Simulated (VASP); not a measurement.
# AlN (I-4m2) in VASP: G0W0 quasiparticle levels with PBE

Aim: the G0W0 quasiparticle levels of AlN with PBE.

All numbers are computed with VASP 6.6.1; they aren't measurements. Logs are shortened: lines on timing, memory, paths and dates and some standing lists are left out, and cuts for length are marked.

## (1) The cell of the first run

Symmetry: I-4m2, No. 119, tetragonal system. Conventional cell: a = 2.997 Å, b = 2.997 Å, c = 4.498 Å, α = 90.00°, β = 90.00°, γ = 90.00°. Within 2.5 Å of Al (site symmetry -4m2) lie 4 N at 1.87 Å. Within 2.5 Å of N (site symmetry -4m2) lie 4 Al at 1.87 Å.

## (2) G0W0 quasiparticle levels, PBE

Contents of POSCAR:

```
AlN
1.0
    0.0000000000      2.1193301201      2.2489384552
    2.1193301201      0.0000000000      2.2489384552
    2.1193301201      2.1193301201      0.0000000000
Al N
1 1
Direct
    0.0000000000      0.0000000000      0.0000000000
    0.2500000000      0.2500000000      0.2500000000
```

Contents of INCAR.step1:

```
PREC     = Accurate       # precision mode
ENCUT    = 500            # plane-wave cutoff, eV
EDIFF    = 1E-8           # SCF threshold, eV
ISMEAR   = 0              # smearing method
SIGMA    = 0.01           # smearing width, eV
LREAL    = F              # projectors in reciprocal space
LASPH    = T              # aspherical terms in the spheres
NELM     = 80             # most SCF steps
ALGO     = Normal         # electronic algorithm
LWAVE    = T              # write WAVECAR
LCHARG   = F              # write CHGCAR
GGA      = PE             # functional
```

Contents of INCAR.step2:

```
PREC     = Accurate       # precision mode
ENCUT    = 500            # plane-wave cutoff, eV
EDIFF    = 1E-8           # SCF threshold, eV
ISMEAR   = 0              # smearing method
SIGMA    = 0.01           # smearing width, eV
LREAL    = F              # projectors in reciprocal space
LASPH    = T              # aspherical terms in the spheres
NELM     = 1              # most SCF steps
ALGO     = Exact          # electronic algorithm
LWAVE    = T              # write WAVECAR
LCHARG   = F              # write CHGCAR
GGA      = PE             # functional
NBANDS   = 88             # bands
LOPTICS  = T              # frequency-dependent dielectric function
ISTART   = 1
```

Contents of INCAR.step3:

```
PREC     = Accurate       # precision mode
ENCUT    = 500            # plane-wave cutoff, eV
EDIFF    = 1E-8           # SCF threshold, eV
ISMEAR   = 0              # smearing method
SIGMA    = 0.01           # smearing width, eV
LREAL    = F              # projectors in reciprocal space
LASPH    = T              # aspherical terms in the spheres
ALGO     = EVGW0          # electronic algorithm
LWAVE    = F              # write WAVECAR
LCHARG   = F              # write CHGCAR
GGA      = PE             # functional
NELMGW   = 1            
NBANDS   = 88             # bands
ENCUTGW  = 150.0          # cutoff of the response function
NOMEGA   = 96             # frequency points
PRECFOCK = Fast         
ISTART   = 1            
NBANDSGW = 12           
OMEGAMAX = 20
```

Contents of KPOINTS:

```
regular mesh
0
Gamma
  6 6 6
```

Potentials or basis: VASP PAW PBE potentials, release 64 (Al_GW, N_GW).

Launch:

```
> cat potpaw_PBE.64/Al_GW/POTCAR potpaw_PBE.64/N_GW/POTCAR > POTCAR
> cp INCAR.step1 INCAR
> mpirun -np 1 vasp_std > vasp.out
> cp INCAR.step2 INCAR
> mpirun -np 1 vasp_std > vasp.out
> cp INCAR.step3 INCAR
> mpirun -np 1 vasp_std > vasp.out
```

OUTCAR:

```text
PREC = Accurate
   ENCUT = 500
   EDIFF = 1E-8
   ISMEAR = 0
   LREAL = F
   LASPH = T
   GGA = PE
   NELMGW = 1
   ENCUTGW = 150.0
   PRECFOCK = Fast
   ISTART = 1

 ion  position               nearest neighbor table
   1  0.000  0.000  0.000-   2 1.87   2 1.87   2 1.87   2 1.87
   2  0.250  0.250  0.250-   1 1.87   1 1.87   1 1.87   1 1.87

  LATTYP: Found a body centered tetragonal cell.
 ALAT       =     2.9971853990
 C/A-ratio  =     1.5007002610

  Lattice vectors:

 A1 = (  -2.1193301201,   0.0000000000,   2.2489384552)
 A2 = (   2.1193301201,   0.0000000000,   2.2489384552)
 A3 = (   0.0000000000,   2.1193301201,  -2.2489384552)

Analysis of symmetry for initial positions (statically):
=====================================================================
 Subroutine PRICEL returns:
 Original cell was already a primitive cell.

 Routine SETGRP: Setting up the symmetry group for a
 body centered tetragonal supercell.

 Subroutine GETGRP returns: Found  8 space group operations
 (whereof  8 operations were pure point group operations)
 out of a pool of 16 trial point group operations.

The static configuration has the point symmetry D_2d.

Analysis of symmetry for dynamics (positions and initial velocities):
=====================================================================
 Subroutine PRICEL returns:
 Original cell was already a primitive cell.

 Routine SETGRP: Setting up the symmetry group for a
 body centered tetragonal supercell.

 Subroutine GETGRP returns: Found  8 space group operations
 (whereof  8 operations were pure point group operations)
 out of a pool of 16 trial point group operations.

The dynamic configuration has the point symmetry D_2d.

 Subroutine INISYM returns: Found  8 space group operations
 (whereof  8 operations are pure point group operations),
 and found     1 'primitive' translations

----------------------------------------------------------------------------------------

                                     Primitive cell

  volume of cell :      20.2025

  direct lattice vectors                    reciprocal lattice vectors
     0.000000000  2.119330120  2.248938455    -0.235923604  0.235923604  0.222327116
     2.119330120  0.000000000  2.248938455     0.235923604 -0.235923604  0.222327116
     2.119330120  2.119330120  0.000000000     0.235923604  0.235923604 -0.222327116

  length of vectors
     3.090191634  3.090191634  2.997185399     0.400935456  0.400935456  0.400935456

  position of ions in fractional coordinates (direct lattice)
     0.000000000  0.000000000  0.000000000
     0.250000000  0.250000000  0.250000000

  ion indices of the primitive-cell ions
   primitive index   ion index
                 1           1
                 2           2

----------------------------------------------------------------------------------------

 KPOINTS: regular mesh

Automatic generation of k-mesh.
 Grid dimensions read from file:
 generate k-points for:    6    6    6

 Generating k-lattice:

  Cartesian coordinates                     Fractional coordinates (reciprocal lattice)
    -0.039320601  0.039320601  0.037054519     0.166666667  0.000000000  0.000000000
     0.039320601 -0.039320601  0.037054519     0.000000000  0.166666667  0.000000000
     0.039320601  0.039320601 -0.037054519    -0.000000000 -0.000000000  0.166666667

  Length of vectors
     0.066822576  0.066822576  0.066822576

  Shift w.r.t. Gamma in fractional coordinates (k-lattice)
     0.000000000  0.000000000  0.000000000

 Subroutine IBZKPT returns following result:
 ===========================================

 Found     30 irreducible k-points:

 Following reciprocal coordinates:
            Coordinates               Weight
  0.000000  0.000000  0.000000      1.000000
  0.166667  0.000000  0.000000      8.000000
  0.333333 -0.000000  0.000000      8.000000
  0.500000 -0.000000  0.000000      4.000000
  0.166667  0.166667  0.000000      2.000000
  0.333333  0.166667  0.000000      8.000000
[... 16 lines left out ...]
  0.333333  0.000000  0.333333      4.000000
  0.500000 -0.000000  0.333333     16.000000
 [... further k-points ...]
   k-points           NKPTS =     30   k-points in BZ     NKDIM =    216   number of bands    NBANDS=     88
   number of dos      NEDOS =    301   number of ions     NIONS =      2
   total plane-waves  NPLWV =  13824
   dimension x,y,z NGX =    24 NGY =   24 NGZ =   24
   dimension x,y,z NGXF=    48 NGYF=   48 NGZF=   48
   ions per type =               1   1
   NGX,Y,Z   is equivalent  to a cutoff of  12.91, 12.91, 13.31 a.u.
   NGXF,Y,Z  is equivalent  to a cutoff of  25.82, 25.82, 26.62 a.u.
 SYSTEM =  unknown system
   PREC   = accura    normal or accurate (medium, high low for compatibility)
   ISTART =      1    job   : 0-new  1-cont  2-samecut
   ICHARG =      0    charge: 1-file 2-atom 10-const
   ISPIN  =      1    spin polarized calculation?
   LNONCOLLINEAR =      F non collinear calculations
   LSORBIT =      F    spin-orbit coupling
   LASPH  =      T    aspherical Exc in radial PAW
   ENCUT  =  500.0 eV  36.75 Ry    6.06 a.u.   5.63  5.63  5.46*2*pi/ulx,y,z
   NELM   =     60;   NELMIN=  2; NELMDL=  0     # of ELM steps
   EDIFF  = 0.1E-07   stopping-criterion for ELM
   LREAL  =      F    real-space projection
   EDIFFG = 0.1E-06   stopping-criterion for IOM
   NSW    =      0    number of steps for IOM
   IBRION =     -1    ionic relax: 0-MD 1-quasi-New 2-CG
   NFREE  =      0    steps in history (QN), initial steepest desc. (CG)
   ISIF   =      0    stress and relaxation
   ISYM   =      3    0-nonsym 1-usesym 2-fastsym
   POTIM  = 0.5000    time-step for ionic-motion
   TEBEG  =    0.0;   TEEND  =   0.0 temperature during run
   PSTRESS=    0.0 pullay stress
   NELECT =       8.0000    total number of electrons
   NUPDOWN=      -1.0000    fix difference up-down
   EMIN   =  10.00;   EMAX   =-10.00  energy-range for DOS
   EFERMI =   0.00;   METHOD = LEGACY
   ISMEAR =     0;   SIGMA  =   0.01  broadening in eV -4-tet -1-fermi 0-gaus
   EFERMI_NEDOS =   21; number of points for ismear=-14 and -15
   IALGO  =     38    algorithm
   IMIX   =      4    mixing-type and parameters
     AMIX     =   0.40;   BMIX     =  1.00
     AMIX_MAG =   1.60;   BMIX_MAG =  1.00
  volume/ion in A,a.u.               =      10.10        68.17
  Fermi-wavevector in a.u.,A,eV,Ry     =   1.202181  2.271793 19.663676  1.445239
  Thomas-Fermi vector in A             =   2.337970
   LORBIT       =      0    0 simple, 1 ext, 2 COOP (PROOUT), +10 PAW based schemes
   GGA     = PE    functional components
   LHFCALC =     T    Hartree Fock is set to
   PRECFOCK=fast      Normal, Fast or Accurate (Low or Medium for compatibility)
   ENCUT4O =  -1.0   cutoff for four orbital integrals eV
   NKREDX  =     1    reduce k-point grid by
   NKREDY  =     1    reduce k-point grid by
   NKREDZ  =     1    reduce k-point grid by
   AEXX    =    1.0000 exact exchange contribution
   HFSCREEN=    0.0000 screening length (either q_TF or 0.3 A-1)
   HFSCREENC=   0.0000 screening length for correlation (either q_TF or 0.3 A-1)
   ENCUTFOCK=  -1.0 apply spherical cutoff to Coloumb kernel
   IVDW    =     0    specifies the selected vdW correction
   LEPSILON=     F    determine dielectric tensor
   LRPA    =     F    only Hartree local field effects (RPA)
   LRPAFORCE           =     F    calculate RPA forces
   ENCUTGW             = 150.0    cutoff for response function in eV
   ENCUTGWSOFT         = 120.0    soft cutoff for Coulomb kernel in GW response function in eV
   ENCUTLF             =  -1.0    cutoff for local field effects
   NELMGW              =     1    number of iterations in solving QP/BSE equation
   NELMHF              =     1    number of iterations in the inner HF iteration
   NKREDLFX            =     1    NKREDLFY  =   1   NKREDLFZ  =   1
 non-spin polarized calculation
 Gauss-broadening in eV      SIGMA  =   0.01
  energy-cutoff  :      500.00
  volume of cell :       20.20
 maximum number of plane-waves:       533
 NGX is ok and might be reduce to    24
   NGX = 11   NGY = 11   NGZ = 11
 maximum number of plane-waves:        92
 NGX is ok and might be reduce to    14

 QP shifts <psi_nk| G(iteration)W_0 |psi_nk>: iteration 1
 for sc-GW calculations column KS-energies equals QP-energies in previous step
 and V_xc(KS)=  KS-energies - (<T + V_ion + V_H > + <T+V_H+V_ion>^1  + <V_x>^1)

 k-point   1 :       0.0000    0.0000    0.0000
  band No.  KS-energies  QP-energies   sigma(KS)   V_xc(KS)     V^pw_x(r,r')   Z            occupation Imag(sigma)

      1      -9.9487     -11.4582     -16.8618     -14.8157     -24.8503       0.7377       2.0000       1.2062
      2       5.0398       4.1516     -17.9592     -16.8196     -20.8913       0.7794       2.0000       0.0350
      3       5.3218       4.4508     -17.9647     -16.8464     -20.9052       0.7789       2.0000       0.0352
      4       5.3218       4.4508     -17.9647     -16.8464     -20.9052       0.7789       2.0000       0.0352
      5       9.6700      10.4171     -11.7053     -12.6262      -7.8971       0.8112       0.0000      -0.0491
      6      18.0704      19.0501      -9.1335     -10.3538      -4.0702       0.8029       0.0000      -0.0898
      7      18.0704      19.0501      -9.1335     -10.3538      -4.0702       0.8029       0.0000      -0.0898
      8      18.1143      19.0963      -9.2075     -10.4264      -4.1297       0.8056       0.0000      -0.0904
      9      21.9799      22.9325      -9.2373     -10.4348      -3.8149       0.7955       0.0000      -0.2042
     10      23.1913      23.6398      -8.8921      -9.4706      -2.6063       0.7751       0.0000      -0.5312
     11      24.1464      25.1503      -9.3103     -10.5779      -3.6327       0.7920       0.0000      -0.2783
     12      25.3904      25.9019      -9.2772      -9.9330      -2.6599       0.7799       0.0000      -0.8013

 k-point   2 :       0.1667    0.0000    0.0000
  band No.  KS-energies  QP-energies   sigma(KS)   V_xc(KS)     V^pw_x(r,r')   Z            occupation Imag(sigma)
[... 353 lines left out ...]
      1      -7.2788      -8.6486     -18.5456     -16.6764     -26.1266       0.7328       2.0000       0.8587
      2       0.6971      -0.5272     -15.3651     -13.7036     -19.2079       0.7369       2.0000       0.0922
      3       2.6033       1.4452     -16.0751     -14.5585     -19.3791       0.7636       2.0000       0.0538
      4       3.5421       2.4600     -16.9321     -15.5262     -20.1541       0.7697       2.0000       0.0453
      5       9.8769      10.4471      -9.4722     -10.1682      -5.5321       0.8193       0.0000      -0.0507
      6      14.7419      15.6144      -9.6494     -10.7187      -5.1274       0.8160       0.0000      -0.0603
      7      18.5882      19.7608     -11.6727     -13.1952      -5.9876       0.7701       0.0000      -0.1675
      8      19.6975      20.7427     -10.9201     -12.2824      -4.9592       0.7672       0.0000      -0.2286
      9      21.2665      22.3002     -10.8098     -12.1725      -4.5512       0.7585       0.0000      -0.3016
     10      26.9700      27.8749      -9.4581     -10.6228      -2.9269       0.7769       0.0000      -0.5433
     11      29.3871      30.5470     -10.6392     -12.1239      -3.8900       0.7812       0.0000      -0.8544
     12      31.7421      32.9465     -10.1889     -11.7043      -3.5793       0.7948       0.0000      -0.9282

 [... further k-points ...]
```

Run time: 3.4 min. Hardware: 1 thread of Intel Xeon 6975P-C (Granite Rapids), shared host; peak memory 0.43 GiB.

Results:

* Quasiparticle gap: 4.48 eV
* Least direct quasiparticle gap: 5.97 eV
* Band gap of the starting levels on the mesh: 3.15 eV
* Least direct gap of the starting levels on the mesh: 4.35 eV

Caveat: the k points lie up to 0.42 Å⁻¹ apart; bands, screening cutoff and mesh are small and nothing is extrapolated, so the quasiparticle values aren't converged; the structure was generated, so it needn't be the stable form of AlN.
